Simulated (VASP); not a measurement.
# BiTe (Fm-3m) in VASP: a series of runs

The runs below take BiTe through single point, with r2SCAN, LDA.

Program: VASP 6.6.1. These are calculated values, not measurements. Logs are shortened: lines on timing, memory, paths and dates and some standing lists are left out, and cuts for length are marked.

**1. The cell of the first run**

Symmetry: Fm-3m, No. 225, cubic system. The conventional cell has a = 6.470 Å, b = 6.470 Å, c = 6.470 Å, α = 90.00°, β = 90.00°, γ = 90.00°. Within 4.3 Å of Bi (site symmetry m-3m) lie 6 Te at 3.23 Å. Within 4.3 Å of Te (site symmetry m-3m) lie 6 Bi at 3.23 Å.

**2. Single point, r2SCAN**

Contents of POSCAR:

```
BiTe
1.0
    0.0000000000      3.2350000000      3.2350000000
    3.2350000000      0.0000000000      3.2350000000
    3.2350000000      3.2350000000      0.0000000000
Bi Te
1 1
Direct
    0.0000000000      0.0000000000      0.0000000000
    0.5000000000      0.5000000000      0.5000000000
```

Contents of INCAR.step1:

```
PREC = Accurate ; ENCUT = 550
ISMEAR = -1 ; SIGMA = 0.08
LREAL = False ; LASPH = True
NELM = 120 ; NBANDS = 18
GGA = PE ; ALGO = Normal
EDIFF = 1E-5 ; LWAVE = True
LCHARG = False ; GGA_COMPAT = False
```

Contents of INCAR.step2:

```
PREC = Accurate ; ENCUT = 550
EDIFF = 1E-6 ; ISMEAR = -1
SIGMA = 0.08 ; LREAL = False
LASPH = True ; NELM = 120
ALGO = Normal ; ISIF = 2
LWAVE = False ; LCHARG = False
METAGGA = R2SCAN ; LMIXTAU = True
NBANDS = 18 ; ISTART = 1
GGA_COMPAT = False
```

Contents of KPOINTS:

```
regular mesh
0
Gamma
  10 10 10
```

Potentials or basis: VASP PAW PBE potentials, release 64 (Bi_d, Te).

Launch:

```
$ cat potpaw_PBE.64/Bi_d/POTCAR potpaw_PBE.64/Te/POTCAR > POTCAR
$ cp INCAR.step1 INCAR
$ mpirun -np 1 vasp_std > vasp.out
$ cp INCAR.step2 INCAR
$ mpirun -np 1 vasp_std > vasp.out
```

OUTCAR:

```text
PREC = Accurate
   ENCUT = 550
   EDIFF = 1E-6
   ISMEAR = -1
   LREAL = False
   LASPH = True
   NELM = 120
   ISIF = 2
   METAGGA = R2SCAN
   ISTART = 1

 ion  position               nearest neighbor table
   1  0.000  0.000  0.000-   2 3.23   2 3.23   2 3.23   2 3.23   2 3.23   2 3.23
   2  0.500  0.500  0.500-   1 3.23   1 3.23   1 3.23   1 3.23   1 3.23   1 3.23

  LATTYP: Found a face centered cubic cell.
 ALAT       =     6.4700000000

  Lattice vectors:

 A1 = (   0.0000000000,   3.2350000000,   3.2350000000)
 A2 = (   3.2350000000,   0.0000000000,   3.2350000000)
 A3 = (   3.2350000000,   3.2350000000,   0.0000000000)

Analysis of symmetry for initial positions (statically):
=====================================================================
 Subroutine PRICEL returns:
 Original cell was already a primitive cell.

 Routine SETGRP: Setting up the symmetry group for a
 face centered cubic supercell.

 Subroutine GETGRP returns: Found 48 space group operations
 (whereof 48 operations were pure point group operations)
 out of a pool of 48 trial point group operations.

The static configuration has the point symmetry O_h .

Analysis of symmetry for dynamics (positions and initial velocities):
=====================================================================
 Subroutine PRICEL returns:
 Original cell was already a primitive cell.

 Routine SETGRP: Setting up the symmetry group for a
 face centered cubic supercell.

 Subroutine GETGRP returns: Found 48 space group operations
 (whereof 48 operations were pure point group operations)
 out of a pool of 48 trial point group operations.

The dynamic configuration has the point symmetry O_h .

 Subroutine INISYM returns: Found 48 space group operations
 (whereof 48 operations are pure point group operations),
 and found     1 'primitive' translations

----------------------------------------------------------------------------------------

                                     Primitive cell

  volume of cell :      67.7100

  direct lattice vectors                    reciprocal lattice vectors
     0.000000000  3.235000000  3.235000000    -0.154559505  0.154559505  0.154559505
     3.235000000  0.000000000  3.235000000     0.154559505 -0.154559505  0.154559505
     3.235000000  3.235000000  0.000000000     0.154559505  0.154559505 -0.154559505

  length of vectors
     4.574980874  4.574980874  4.574980874     0.267704916  0.267704916  0.267704916

  position of ions in fractional coordinates (direct lattice)
     0.000000000  0.000000000  0.000000000
     0.500000000  0.500000000  0.500000000

  ion indices of the primitive-cell ions
   primitive index   ion index
                 1           1
                 2           2

----------------------------------------------------------------------------------------

 KPOINTS: regular mesh

Automatic generation of k-mesh.
 Grid dimensions read from file:
 generate k-points for:   10   10   10

 Generating k-lattice:

  Cartesian coordinates                     Fractional coordinates (reciprocal lattice)
    -0.015455951  0.015455951  0.015455951     0.100000000  0.000000000  0.000000000
     0.015455951 -0.015455951  0.015455951     0.000000000  0.100000000  0.000000000
     0.015455951  0.015455951 -0.015455951     0.000000000  0.000000000  0.100000000

  Length of vectors
     0.026770492  0.026770492  0.026770492

  Shift w.r.t. Gamma in fractional coordinates (k-lattice)
     0.000000000  0.000000000  0.000000000

 Subroutine IBZKPT returns following result:
 ===========================================

 Found     47 irreducible k-points:

 Following reciprocal coordinates:
            Coordinates               Weight
  0.000000  0.000000  0.000000      1.000000
  0.100000  0.000000  0.000000      8.000000
  0.200000  0.000000  0.000000      8.000000
  0.300000  0.000000  0.000000      8.000000
  0.400000  0.000000  0.000000      8.000000
  0.500000  0.000000  0.000000      4.000000
[... 16 lines left out ...]
  0.300000  0.300000  0.000000      6.000000
  0.400000  0.300000  0.000000     24.000000
 [... further k-points ...]
   k-points           NKPTS =     47   k-points in BZ     NKDIM =     47   number of bands    NBANDS=     18
   number of dos      NEDOS =    301   number of ions     NIONS =      2
   total plane-waves  NPLWV =  46656
   dimension x,y,z NGX =    36 NGY =   36 NGZ =   36
   dimension x,y,z NGXF=    72 NGYF=   72 NGZF=   72
   ions per type =               1   1
   NGX,Y,Z   is equivalent  to a cutoff of  13.08, 13.08, 13.08 a.u.
   NGXF,Y,Z  is equivalent  to a cutoff of  26.16, 26.16, 26.16 a.u.
 SYSTEM =  unknown system
   PREC   = accura    normal or accurate (medium, high low for compatibility)
   ISTART =      1    job   : 0-new  1-cont  2-samecut
   ICHARG =      0    charge: 1-file 2-atom 10-const
   ISPIN  =      1    spin polarized calculation?
   LNONCOLLINEAR =      F non collinear calculations
   LSORBIT =      F    spin-orbit coupling
   LASPH  =      T    aspherical Exc in radial PAW
   ENCUT  =  550.0 eV  40.42 Ry    6.36 a.u.   8.75  8.75  8.75*2*pi/ulx,y,z
   NELM   =    120;   NELMIN=  2; NELMDL=  0     # of ELM steps
   EDIFF  = 0.1E-05   stopping-criterion for ELM
   LREAL  =      F    real-space projection
   EDIFFG = 0.1E-04   stopping-criterion for IOM
   NSW    =      0    number of steps for IOM
   IBRION =     -1    ionic relax: 0-MD 1-quasi-New 2-CG
   NFREE  =      0    steps in history (QN), initial steepest desc. (CG)
   ISIF   =      2    stress and relaxation
   ISYM   =      2    0-nonsym 1-usesym 2-fastsym
   POTIM  = 0.5000    time-step for ionic-motion
   TEBEG  =    0.0;   TEEND  =   0.0 temperature during run
   PSTRESS=    0.0 pullay stress
   NELECT =      21.0000    total number of electrons
   NUPDOWN=      -1.0000    fix difference up-down
   EMIN   =  10.00;   EMAX   =-10.00  energy-range for DOS
   EFERMI =   0.00;   METHOD = LEGACY
   ISMEAR =    -1;   SIGMA  =   0.08  broadening in eV -4-tet -1-fermi 0-gaus
   EFERMI_NEDOS =   21; number of points for ismear=-14 and -15
   IALGO  =     38    algorithm
   IMIX   =      4    mixing-type and parameters
     AMIX     =   0.40;   BMIX     =  1.00
     AMIX_MAG =   1.60;   BMIX_MAG =  1.00
  volume/ion in A,a.u.               =      33.86       228.46
  Fermi-wavevector in a.u.,A,eV,Ry     =   1.108146  2.094092 16.707785  1.227988
  Thomas-Fermi vector in A             =   2.244669
   LORBIT       =      0    0 simple, 1 ext, 2 COOP (PROOUT), +10 PAW based schemes
   METAGGA = R2SCAN    functional components
   LHFCALC =     F    Hartree Fock is set to
   AEXX    =    0.0000 exact exchange contribution
   IVDW    =     0    specifies the selected vdW correction
   LEPSILON=     F    determine dielectric tensor
   LRPA    =     F    only Hartree local field effects (RPA)
 non-spin polarized calculation
  energy-cutoff  :      550.00
  volume of cell :       67.71
 maximum number of plane-waves:      2012
   NGX = 17   NGY = 17   NGZ = 17

 number of electron      21.0000001 magnetization

 Free energy of the ion-electron system (eV)
  ---------------------------------------------------
  ext. energy  EPLUGINS =         0.00000000
  ---------------------------------------------------
  free energy    TOTEN  =       -84.04191570 eV

  energy without entropy =      -84.01222724  energy(sigma->0) =      -84.02707147

 E-fermi :   6.6226     XC(G=0): -10.0011

 val. band max:        6.5992366264   @ k =   0.5000   0.1000   0.0000
 cond. band min:       6.6707087856   @ k =  -0.2000   0.1000   0.0000
 fundamental gap:      0.0714721591
 Fermi energy:         6.6226445720

 k-point     1 :       0.0000    0.0000    0.0000
  band No.  band energies     occupation
      1     -17.3110      2.00000
      2     -17.3110      2.00000
      3     -17.3054      2.00000
      4     -17.3054      2.00000
      5     -17.3054      2.00000
      6      -7.5587      2.00000
[... 10 lines left out ...]
     17      13.3564      0.00000
     18      13.5610      0.00000

 k-point     2 :       0.1000    0.0000    0.0000
  band No.  band energies     occupation
      1     -17.3113      2.00000
      2     -17.3113      2.00000
      3     -17.3052      2.00000
      4     -17.3048      2.00000
      5     -17.3048      2.00000
      6      -7.4641      2.00000
[... 10 lines left out ...]
     17      13.9465      0.00000
     18      14.1076      0.00000

 k-point     3 :       0.2000    0.0000    0.0000
  band No.  band energies     occupation
      1     -17.3126      2.00000
      2     -17.3126      2.00000
      3     -17.3047      2.00000
      4     -17.3031      2.00000
      5     -17.3031      2.00000
      6      -7.1826      2.00000
[... 10 lines left out ...]
     17      15.2822      0.00000
     18      15.4213      0.00000

 k-point     4 :       0.3000    0.0000    0.0000
  band No.  band energies     occupation
      1     -17.3143      2.00000
      2     -17.3143      2.00000
      3     -17.3041      2.00000
      4     -17.3008      2.00000
      5     -17.3008      2.00000
      6      -6.7225      2.00000
[... 375 lines left out ...]
      4     -17.3014      2.00000
      5     -17.2999      2.00000
      6      -6.5834      2.00000
[... 10 lines left out ...]
     17      15.0287      0.00000
     18      16.4959      0.00000

 k-point    23 :       0.3000    0.3000    0.0000
  band No.  band energies     occupation
      1     -17.3216      2.00000
      2     -17.3078      2.00000
      3     -17.3078      2.00000
      4     -17.2982      2.00000
      5     -17.2982      2.00000
      6      -6.5249      2.00000
[... 10 lines left out ...]
     17      15.1220      0.00000
     18      15.1220      0.00000

 k-point    24 :       0.4000    0.3000    0.0000
  band No.  band energies     occupation
      1     -17.3234      2.00000
      2     -17.3079      2.00000
      3     -17.3076      2.00000
      4     -17.2970      2.00000
      5     -17.2967      2.00000
      6      -6.1643      2.00000
[... 10 lines left out ...]
     17      16.0344      0.00000
     18      16.1140      0.00000

 [... further k-points ...]

------------------------ aborting loop because EDIFF is reached ----------------------------------------

  FORCE on cell =-STRESS in cart. coord.  units (eV):
  Direction    XX          YY          ZZ          XY          YZ          ZX
  --------------------------------------------------------------------------------------
  -------------------------------------------------------------------------------------
  Total       -0.0053352     -0.0053352     -0.0053352      0.0000000      0.0000000      0.0000000
  in kB       -0.1262435     -0.1262435     -0.1262435      0.0000000      0.0000000      0.0000000
  external PRESSURE =      -0.1262435 kB  Pullay stress =       0.0000000 kB

 VOLUME and BASIS-vectors are now :
 -----------------------------------------------------------------------------
  energy-cutoff  :      550.00
  volume of cell :       67.71
      direct lattice vectors                 reciprocal lattice vectors
     0.000000000  3.235000000  3.235000000    -0.154559505  0.154559505  0.154559505
     3.235000000  0.000000000  3.235000000     0.154559505 -0.154559505  0.154559505
     3.235000000  3.235000000  0.000000000     0.154559505  0.154559505 -0.154559505

 POSITION                                       TOTAL-FORCE (eV/Angst)
 -----------------------------------------------------------------------------------
      0.00000      0.00000      0.00000         0.000000     -0.000000     -0.000000
      3.23500      3.23500      3.23500        -0.000000      0.000000      0.000000
 -----------------------------------------------------------------------------------
    total drift:                               -0.000000      0.000000      0.000000

  FREE ENERGIE OF THE ION-ELECTRON SYSTEM (eV)
  ---------------------------------------------------
  free  energy   TOTEN  =       -84.0419156967 eV

  energy  without entropy=      -84.0122272433  energy(sigma->0) =      -84.02707147
```

Run time: 4.2 min. Hardware: 1 thread of Intel Xeon (Emerald Rapids), shared host; peak memory 0.25 GiB.

Results:

* Free energy: -84.0419 eV
* Pressure: 0.0 GPa
* Band gap on the k mesh: zero (an odd number of electrons rules out a gap without spin polarisation)

Caveat: the PAW data sets were made with another functional, which shifts forces and pressure a little; spin-orbit coupling is left out, which moves the levels of the heavy elements; an odd number of electrons without spin polarisation forces a metal; a magnetic or distorted state may lie lower.

**3. Single point, LDA (35.21 Å³/atom)**

This run uses another cell than the first one, of 35.21 Å³/atom.

Contents of INCAR:

```
SYSTEM = BiTe
ALGO = Normal
EDIFF = 1E-6
ENCUT = 500
GGA_COMPAT = .FALSE.
ISIF = 2
ISMEAR = -1
LASPH = .TRUE.
LCHARG = .FALSE.
LREAL = .FALSE.
LWAVE = .FALSE.
NBANDS = 18
NELM = 120
PREC = Accurate
SIGMA = 0.08
```

Contents of KPOINTS:

```
k-points
0
G
  10 10 10
  0 0 0
```

Contents of POSCAR:

```
BiTe
1.0
    0.0000000000      3.2775706714      3.2775706714
    3.2775706714      0.0000000000      3.2775706714
    3.2775706714      3.2775706714      0.0000000000
Bi Te
1 1
Direct
    0.0000000000      0.0000000000      0.0000000000
    0.5000000000      0.5000000000      0.5000000000
```

Potentials or basis: VASP PAW LDA potentials, release 64 (Bi_d, Te).

Launch:

```
$ cat potpaw_LDA.64/Bi_d/POTCAR potpaw_LDA.64/Te/POTCAR > POTCAR
$ mpirun -np 1 vasp_std > vasp.out
```

OUTCAR:

```text
SYSTEM = BiTe
   EDIFF = 1E-6
   ENCUT = 500
   ISIF = 2
   ISMEAR = -1
   LASPH = .TRUE.
   LREAL = .FALSE.
   NELM = 120
   PREC = Accurate

 ion  position               nearest neighbor table
   1  0.000  0.000  0.000-   2 3.28   2 3.28   2 3.28   2 3.28   2 3.28   2 3.28
   2  0.500  0.500  0.500-   1 3.28   1 3.28   1 3.28   1 3.28   1 3.28   1 3.28

  LATTYP: Found a face centered cubic cell.
 ALAT       =     6.5551413428

  Lattice vectors:

 A1 = (   0.0000000000,   3.2775706714,   3.2775706714)
 A2 = (   3.2775706714,   0.0000000000,   3.2775706714)
 A3 = (   3.2775706714,   3.2775706714,   0.0000000000)

[... 688 lines left out ...]

  FORCE on cell =-STRESS in cart. coord.  units (eV):
  Direction    XX          YY          ZZ          XY          YZ          ZX
  --------------------------------------------------------------------------------------
  -------------------------------------------------------------------------------------
  Total       -1.8973026     -1.8973026     -1.8973026     -0.0000000      0.0000000      0.0000000
  in kB      -43.1679077    -43.1679077    -43.1679077     -0.0000000      0.0000000      0.0000000
  external PRESSURE =     -43.1679077 kB  Pullay stress =       0.0000000 kB

 VOLUME and BASIS-vectors are now :
 -----------------------------------------------------------------------------
  energy-cutoff  :      500.00
  volume of cell :       70.42
      direct lattice vectors                 reciprocal lattice vectors
     0.000000000  3.277570671  3.277570671    -0.152552012  0.152552012  0.152552012
     3.277570671  0.000000000  3.277570671     0.152552012 -0.152552012  0.152552012
     3.277570671  3.277570671  0.000000000     0.152552012  0.152552012 -0.152552012

 POSITION                                       TOTAL-FORCE (eV/Angst)
 -----------------------------------------------------------------------------------
      0.00000      0.00000      0.00000        -0.000000     -0.000000     -0.000000
      3.27757      3.27757      3.27757         0.000000      0.000000      0.000000
 -----------------------------------------------------------------------------------
    total drift:                               -0.000000      0.000000      0.000000

  FREE ENERGIE OF THE ION-ELECTRON SYSTEM (eV)
  ---------------------------------------------------
  free  energy   TOTEN  =        -8.4434226395 eV

  energy  without entropy=       -8.4120517710  energy(sigma->0) =       -8.42773721
```

OSZICAR:

```text
N       E                     dE             d eps       ncg     rms          rms(c)
DAV:   1     0.155281718974E+03    0.15528E+03   -0.95933E+03  1708   0.108E+03
DAV:   2     0.335607755370E+01   -0.15193E+03   -0.14815E+03  1848   0.297E+02
DAV:   3    -0.814353425898E+01   -0.11500E+02   -0.11415E+02  2056   0.877E+01
DAV:   4    -0.846942463052E+01   -0.32589E+00   -0.32416E+00  2122   0.158E+01
DAV:   5    -0.848335344694E+01   -0.13929E-01   -0.13928E-01  2302   0.308E+00    0.589E+00
DAV:   6    -0.844515634455E+01    0.38197E-01   -0.11190E-01  2432   0.205E+00    0.364E+00
DAV:   7    -0.844387263450E+01    0.12837E-02   -0.20745E-02  1922   0.749E-01    0.698E-01
DAV:   8    -0.844340380785E+01    0.46883E-03   -0.28212E-03  2152   0.367E-01    0.937E-02
DAV:   9    -0.844342395130E+01   -0.20143E-04   -0.34242E-04  1920   0.105E-01    0.533E-02
DAV:  10    -0.844342356636E+01    0.38494E-06   -0.14677E-05  2200   0.223E-02    0.362E-02
DAV:  11    -0.844342263946E+01    0.92691E-06   -0.78484E-06  2054   0.164E-02
   1 F= -.84434226E+01 E0= -.84277372E+01  d E =-.313709E-01
```

stdout:

```text
POSCAR found type information on POSCAR BiTe
 POSCAR found :  2 types and       2 ions
 scaLAPACK will be used
 LDA part: xc-table for (Slater(with rela. corr.)+CA(PZ))
 , standard interpolation
 POSCAR, INCAR and KPOINTS ok, starting setup
 FFT: planning ... GRIDC
 FFT: planning ... GRID_SOFT
 FFT: planning ... GRID
 WAVECAR not read
 entering main loop
```

It took 32 s on 1 thread of Intel Xeon 8481C, shared host; peak memory 0.2 GiB.

Results:

```yaml
Free_energy: -8.4434 eV
Pressure: -4.3 GPa
Band_gap_on_the_k_mesh: zero (an odd number of electrons rules out a gap without spin polarisation)
```

Caveat: the cell stands under tension; spin-orbit coupling is left out, which moves the levels of the heavy elements; an odd number of electrons without spin polarisation forces a metal; a magnetic or distorted state may lie lower.

The gap in the log of VASP goes by the Fermi energy; the results here count the filled bands.